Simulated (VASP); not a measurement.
# W3O4 (Pm-3m) in VASP: single point with PBE

Aim: the single point of W3O4 with PBE.

All numbers are computed with VASP 6.6.1; they aren't measurements. Logs are shortened: lines on timing, memory, paths and dates and some standing lists are left out, and cuts for length are marked.

### 1 The cell of the first run

The structure is cubic, space group Pm-3m (No. 221). The conventional cell has a = 4.149 Å, b = 4.149 Å, c = 4.149 Å, α = 90.00°, β = 90.00°, γ = 90.00°. W (site symmetry 4/mmm) has 6 O at 2.07 Å within 2.7 Å. O (site symmetry m-3m) has 6 W at 2.07 Å within 2.7 Å. Within 2.7 Å of O (site symmetry 4/mmm) lie 4 W at 2.07 Å.

The cell was generated, and may not be a known phase.

### 2 Single point, PBE, collinear spin, zero start

INCAR

```
PREC = Accurate
ENCUT = 1340
EDIFF = 1E-6
ISMEAR = 0
SIGMA = 0.1
LREAL = F
LASPH = T
NELM = 200
ALGO = Normal
ISIF = 2
LWAVE = F
LCHARG = F
ISPIN = 2
MAGMOM = 0 0 0 0 0 0 0
LORBIT = 11
LMAXMIX = 4
GGA = PE
NBANDS = 46
GGA_COMPAT = F
```

KPOINTS

```
regular mesh
0
Gamma
  4 4 4
```

POSCAR

```
W3O4
1.0
    4.1491543400      0.0000000000      0.0000000000
    0.0000000000      4.1491543400      0.0000000000
    0.0000000000      0.0000000000      4.1491543400
W O
3 4
Direct
    0.5000000000      0.5000000000      0.0000000000
    0.0000000000      0.5000000000      0.5000000000
    0.5000000000      0.0000000000      0.5000000000
    0.5000000000      0.5000000000      0.5000000000
    0.5000000000      0.0000000000      0.0000000000
    0.0000000000      0.5000000000      0.0000000000
    0.0000000000      0.0000000000      0.5000000000
```

Potentials or basis: VASP PAW PBE potentials, release 64 (W_sv, O_h).

Command:

```bash
$ cat potpaw_PBE.64/W_sv/POTCAR potpaw_PBE.64/O_h/POTCAR > POTCAR
$ mpirun -np 1 vasp_std > vasp.out
```

OUTCAR:

```text
PREC = Accurate
   ENCUT = 1340
   EDIFF = 1E-6
   ISMEAR = 0
   LREAL = F
   LASPH = T
   NELM = 200
   ISIF = 2
   ISPIN = 2
   LORBIT = 11
   GGA = PE

 ion  position               nearest neighbor table
   1  0.500  0.500  0.000-   4 2.07   5 2.07   6 2.07   4 2.07   5 2.07   6 2.07   3 2.93   3 2.93
                             3 2.93   2 2.93   3 2.93   2 2.93   2 2.93   2 2.93
   2  0.000  0.500  0.500-   4 2.07   6 2.07   7 2.07   6 2.07   7 2.07   4 2.07   3 2.93   3 2.93
                             1 2.93   1 2.93   3 2.93   1 2.93   1 2.93   3 2.93
   3  0.500  0.000  0.500-   4 2.07   5 2.07   7 2.07   5 2.07   4 2.07   7 2.07   2 2.93   1 2.93
                             2 2.93   1 2.93   1 2.93   2 2.93   1 2.93   2 2.93
   4  0.500  0.500  0.500-   1 2.07   2 2.07   3 2.07   1 2.07   3 2.07   2 2.07
   5  0.500  0.000  0.000-   1 2.07   3 2.07   3 2.07   1 2.07
   6  0.000  0.500  0.000-   1 2.07   2 2.07   2 2.07   1 2.07
   7  0.000  0.000  0.500-   2 2.07   3 2.07   2 2.07   3 2.07

  LATTYP: Found a simple cubic cell.
 ALAT       =     4.1491543400

  Lattice vectors:

 A1 = (   4.1491543400,   0.0000000000,   0.0000000000)
 A2 = (   0.0000000000,   4.1491543400,   0.0000000000)
 A3 = (   0.0000000000,   0.0000000000,   4.1491543400)

Analysis of symmetry for initial positions (statically):
=====================================================================
 Subroutine PRICEL returns:
 Original cell was already a primitive cell.

 Routine SETGRP: Setting up the symmetry group for a
 simple cubic supercell.

 Subroutine GETGRP returns: Found 48 space group operations
 (whereof 48 operations were pure point group operations)
 out of a pool of 48 trial point group operations.

The static configuration has the point symmetry O_h .

Analysis of symmetry for dynamics (positions and initial velocities):
=====================================================================
 Subroutine PRICEL returns:
 Original cell was already a primitive cell.

 Routine SETGRP: Setting up the symmetry group for a
 simple cubic supercell.

 Subroutine GETGRP returns: Found 48 space group operations
 (whereof 48 operations were pure point group operations)
 out of a pool of 48 trial point group operations.

The dynamic configuration has the point symmetry O_h .

Analysis of structural, dynamic, and magnetic symmetry:
=====================================================================
 Subroutine PRICEL returns:
 Original cell was already a primitive cell.

 Routine SETGRP: Setting up the symmetry group for a
 simple cubic supercell.

 Subroutine GETGRP returns: Found 48 space group operations
 (whereof 48 operations were pure point group operations)
 out of a pool of 48 trial point group operations.

The overall configuration has the point symmetry O_h .

 Subroutine INISYM returns: Found 48 space group operations
 (whereof 48 operations are pure point group operations),
 and found     1 'primitive' translations

----------------------------------------------------------------------------------------

                                     Primitive cell

  volume of cell :      71.4297

  direct lattice vectors                    reciprocal lattice vectors
     4.149154340  0.000000000  0.000000000     0.241012967  0.000000000  0.000000000
     0.000000000  4.149154340  0.000000000     0.000000000  0.241012967  0.000000000
     0.000000000  0.000000000  4.149154340     0.000000000  0.000000000  0.241012967

  length of vectors
     4.149154340  4.149154340  4.149154340     0.241012967  0.241012967  0.241012967

  position of ions in fractional coordinates (direct lattice)
     0.500000000  0.500000000  0.000000000
     0.000000000  0.500000000  0.500000000
     0.500000000  0.000000000  0.500000000
     0.500000000  0.500000000  0.500000000
     0.500000000  0.000000000  0.000000000
     0.000000000  0.500000000  0.000000000
     0.000000000  0.000000000  0.500000000

  ion indices of the primitive-cell ions
   primitive index   ion index
                 1           1
                 2           2
                 3           3
                 4           4
                 5           5
                 6           6
                 7           7

----------------------------------------------------------------------------------------

 KPOINTS: regular mesh

Automatic generation of k-mesh.
 Grid dimensions read from file:
 generate k-points for:    4    4    4

 Generating k-lattice:

  Cartesian coordinates                     Fractional coordinates (reciprocal lattice)
     0.060253242  0.000000000  0.000000000     0.250000000  0.000000000  0.000000000
     0.000000000  0.060253242  0.000000000     0.000000000  0.250000000  0.000000000
     0.000000000  0.000000000  0.060253242     0.000000000  0.000000000  0.250000000

  Length of vectors
     0.060253242  0.060253242  0.060253242

  Shift w.r.t. Gamma in fractional coordinates (k-lattice)
     0.000000000  0.000000000  0.000000000

 Subroutine IBZKPT returns following result:
 ===========================================

 Found     10 irreducible k-points:

 Following reciprocal coordinates:
            Coordinates               Weight
  0.000000  0.000000  0.000000      1.000000
  0.250000  0.000000  0.000000      6.000000
  0.500000  0.000000  0.000000      3.000000
  0.250000  0.250000  0.000000     12.000000
  0.500000  0.250000  0.000000     12.000000
  0.500000  0.500000  0.000000      3.000000
  0.250000  0.250000  0.250000      8.000000
  0.500000  0.250000  0.250000     12.000000
  0.500000  0.500000  0.250000      6.000000
  0.500000  0.500000  0.500000      1.000000
   k-points           NKPTS =     10   k-points in BZ     NKDIM =     10   number of bands    NBANDS=     46
   number of dos      NEDOS =    301   number of ions     NIONS =      7
   total plane-waves  NPLWV = 125000
   dimension x,y,z NGX =    50 NGY =   50 NGZ =   50
   dimension x,y,z NGXF=   100 NGYF=  100 NGZF=  100
   ions per type =               3   4
   NGX,Y,Z   is equivalent  to a cutoff of  20.03, 20.03, 20.03 a.u.
   NGXF,Y,Z  is equivalent  to a cutoff of  40.07, 40.07, 40.07 a.u.
 SYSTEM =  unknown system
   PREC   = accura    normal or accurate (medium, high low for compatibility)
   ISTART =      0    job   : 0-new  1-cont  2-samecut
   ICHARG =      2    charge: 1-file 2-atom 10-const
   ISPIN  =      2    spin polarized calculation?
   LNONCOLLINEAR =      F non collinear calculations
   LSORBIT =      F    spin-orbit coupling
   LASPH  =      T    aspherical Exc in radial PAW
   ENCUT  = 1340.0 eV  98.49 Ry    9.92 a.u.  12.38 12.38 12.38*2*pi/ulx,y,z
   NELM   =    200;   NELMIN=  2; NELMDL= -5     # of ELM steps
   EDIFF  = 0.1E-05   stopping-criterion for ELM
   LREAL  =      F    real-space projection
   EDIFFG = 0.1E-04   stopping-criterion for IOM
   NSW    =      0    number of steps for IOM
   IBRION =     -1    ionic relax: 0-MD 1-quasi-New 2-CG
   NFREE  =      0    steps in history (QN), initial steepest desc. (CG)
   ISIF   =      2    stress and relaxation
   ISYM   =      2    0-nonsym 1-usesym 2-fastsym
   POTIM  = 0.5000    time-step for ionic-motion
   TEBEG  =    0.0;   TEEND  =   0.0 temperature during run
   PSTRESS=    0.0 pullay stress
   NELECT =      66.0000    total number of electrons
   NUPDOWN=      -1.0000    fix difference up-down
   EMIN   =  10.00;   EMAX   =-10.00  energy-range for DOS
   EFERMI =   0.00;   METHOD = LEGACY
   ISMEAR =     0;   SIGMA  =   0.10  broadening in eV -4-tet -1-fermi 0-gaus
   EFERMI_NEDOS =   21; number of points for ismear=-14 and -15
   IALGO  =     38    algorithm
   IMIX   =      4    mixing-type and parameters
     AMIX     =   0.40;   BMIX     =  1.00
     AMIX_MAG =   1.60;   BMIX_MAG =  1.00
  volume/ion in A,a.u.               =      10.20        68.86
  Fermi-wavevector in a.u.,A,eV,Ry     =   1.594520  3.013205 34.592718  2.542493
  Thomas-Fermi vector in A             =   2.692581
   LORBIT       =     11    0 simple, 1 ext, 2 COOP (PROOUT), +10 PAW based schemes
   GGA     = PE    functional components
   LHFCALC =     F    Hartree Fock is set to
   AEXX    =    0.0000 exact exchange contribution
   IVDW    =     0    specifies the selected vdW correction
   LEPSILON=     F    determine dielectric tensor
   LRPA    =     F    only Hartree local field effects (RPA)
 spin polarized calculation
 Gauss-broadening in eV      SIGMA  =   0.10
  energy-cutoff  :     1340.00
  volume of cell :       71.43
 maximum number of plane-waves:      8025
 NGX is ok and might be reduce to    50

 number of electron      66.0000000 magnetization       0.0000000

 number of electron      66.0000004 magnetization      -0.0000241

 Free energy of the ion-electron system (eV)
  ---------------------------------------------------
  ext. energy  EPLUGINS =         0.00000000
  ---------------------------------------------------
  free energy    TOTEN  =       -61.13005884 eV

  energy without entropy =      -61.10237671  energy(sigma->0) =      -61.11621778

 E-fermi :  11.9738     XC(G=0): -13.1695

 val. band max:       11.9128119650   @ k =   0.2500   0.0000   0.0000
 cond. band min:      11.9816042086   @ k =   0.5000   0.2500   0.2500
 fundamental gap:      0.0687922435
 Fermi energy:        11.9738401635

 spin component 1

 k-point     1 :       0.0000    0.0000    0.0000
  band No.  band energies     occupation
      1     -63.6020      1.00000
      2     -63.5195      1.00000
      3     -63.5195      1.00000
      4     -28.3198      1.00000
      5     -28.3198      1.00000
      6     -28.3198      1.00000
[... 37 lines left out ...]
     44      14.8898      0.00000
     45      19.9380      0.00000

 k-point     2 :       0.2500    0.0000    0.0000
  band No.  band energies     occupation
      1     -63.5915      1.00000
      2     -63.5299      1.00000
      3     -63.5194      1.00000
      4     -28.2702      1.00000
      5     -28.2702      1.00000
      6     -28.2529      1.00000
[... 376 lines left out ...]
 k-point    10 :       0.5000    0.5000    0.5000
  band No.  band energies     occupation
      1     -63.5465      1.00000
      2     -63.5465      1.00000
      3     -63.5465      1.00000
      4     -28.7985      1.00000
      5     -28.2670      1.00000
      6     -28.2670      1.00000
[... 37 lines left out ...]
     44      18.0072      0.00000
     45      18.5085      0.00000
 Fermi energy:        11.9738401635

 spin component 2

 k-point     1 :       0.0000    0.0000    0.0000
  band No.  band energies     occupation
      1     -63.6020      1.00000
      2     -63.5195      1.00000
      3     -63.5195      1.00000
      4     -28.3199      1.00000
      5     -28.3199      1.00000
      6     -28.3199      1.00000
[... 37 lines left out ...]
     44      14.8898      0.00000
     45      19.9381      0.00000

 k-point     2 :       0.2500    0.0000    0.0000
  band No.  band energies     occupation
      1     -63.5915      1.00000
      2     -63.5299      1.00000
      3     -63.5194      1.00000
      4     -28.2702      1.00000
      5     -28.2702      1.00000
      6     -28.2529      1.00000
[... 376 lines left out ...]
 k-point    10 :       0.5000    0.5000    0.5000
  band No.  band energies     occupation
      1     -63.5465      1.00000
      2     -63.5465      1.00000
      3     -63.5465      1.00000
      4     -28.7985      1.00000
      5     -28.2670      1.00000
      6     -28.2670      1.00000
[... 37 lines left out ...]
     44      18.0075      0.00000
     45      18.5085      0.00000
 [bands above 45 left out]

------------------------ aborting loop because EDIFF is reached ----------------------------------------

  FORCE on cell =-STRESS in cart. coord.  units (eV):
  Direction    XX          YY          ZZ          XY          YZ          ZX
  --------------------------------------------------------------------------------------
  -------------------------------------------------------------------------------------
  Total       14.2636409     14.2636409     14.2636409      0.0000000     -0.0000000      0.0000000
  in kB      319.9353353    319.9353353    319.9353353      0.0000000     -0.0000000      0.0000000
  external PRESSURE =     319.9353353 kB  Pullay stress =       0.0000000 kB

 VOLUME and BASIS-vectors are now :
 -----------------------------------------------------------------------------
  energy-cutoff  :     1340.00
  volume of cell :       71.43
      direct lattice vectors                 reciprocal lattice vectors
     4.149154340  0.000000000  0.000000000     0.241012967  0.000000000  0.000000000
     0.000000000  4.149154340  0.000000000     0.000000000  0.241012967  0.000000000
     0.000000000  0.000000000  4.149154340     0.000000000  0.000000000  0.241012967

 POSITION                                       TOTAL-FORCE (eV/Angst)
 -----------------------------------------------------------------------------------
      2.07458      2.07458      0.00000         0.000000      0.000000      0.000000
      0.00000      2.07458      2.07458         0.000000      0.000000      0.000000
      2.07458      0.00000      2.07458         0.000000      0.000000      0.000000
      2.07458      2.07458      2.07458         0.000000      0.000000      0.000000
      2.07458      0.00000      0.00000         0.000000      0.000000      0.000000
      0.00000      2.07458      0.00000         0.000000      0.000000      0.000000
      0.00000      0.00000      2.07458         0.000000      0.000000      0.000000
 -----------------------------------------------------------------------------------
    total drift:                                0.000000      0.000000      0.000000

  FREE ENERGIE OF THE ION-ELECTRON SYSTEM (eV)
  ---------------------------------------------------
  free  energy   TOTEN  =       -61.1300588437 eV

  energy  without entropy=      -61.1023767098  energy(sigma->0) =      -61.11621778

 total charge

# of ion       s       p       d       tot
------------------------------------------
    1        2.248   6.295   3.565  12.109
    2        2.248   6.295   3.565  12.109
    3        2.248   6.295   3.565  12.109
    4        1.011   2.431   0.000   3.442
    5        1.024   2.366   0.000   3.390
    6        1.024   2.366   0.000   3.390
    7        1.024   2.366   0.000   3.390
--------------------------------------------------
tot         10.826  28.416  10.695  49.937

 magnetization (x)

# of ion       s       p       d       tot
------------------------------------------
    1       -0.000   0.000  -0.000  -0.000
    2       -0.000   0.000  -0.000  -0.000
    3       -0.000   0.000  -0.000  -0.000
    4        0.000   0.000   0.000   0.000
    5       -0.000  -0.000   0.000  -0.000
    6       -0.000  -0.000   0.000  -0.000
    7       -0.000  -0.000   0.000  -0.000
--------------------------------------------------
tot         -0.000  -0.000  -0.000  -0.000
```

Wall time 3.7 min (1 thread of Intel Xeon Platinum 8488C (Sapphire Rapids), shared host); peak memory 0.54 GiB.

Results:

| Quantity | Value |
| --- | --- |
| Free energy | -61.1301 eV |
| Pressure | 32.0 GPa |
| Band gap on the k mesh | zero (filled and empty bands overlap) |
| Net moment | 0.00 μB per cell |
| Valence electrons inside the program's atomic spheres | W 12.11; O 3.44, 3.39 (each value once) |

Caveat: the k points lie up to 0.38 Å⁻¹ apart, too coarse for converged energies and pressures of a metal; spin-orbit coupling is left out, which moves the levels of the heavy elements.

The gap in the log of VASP goes by the Fermi energy; the results here count the filled bands.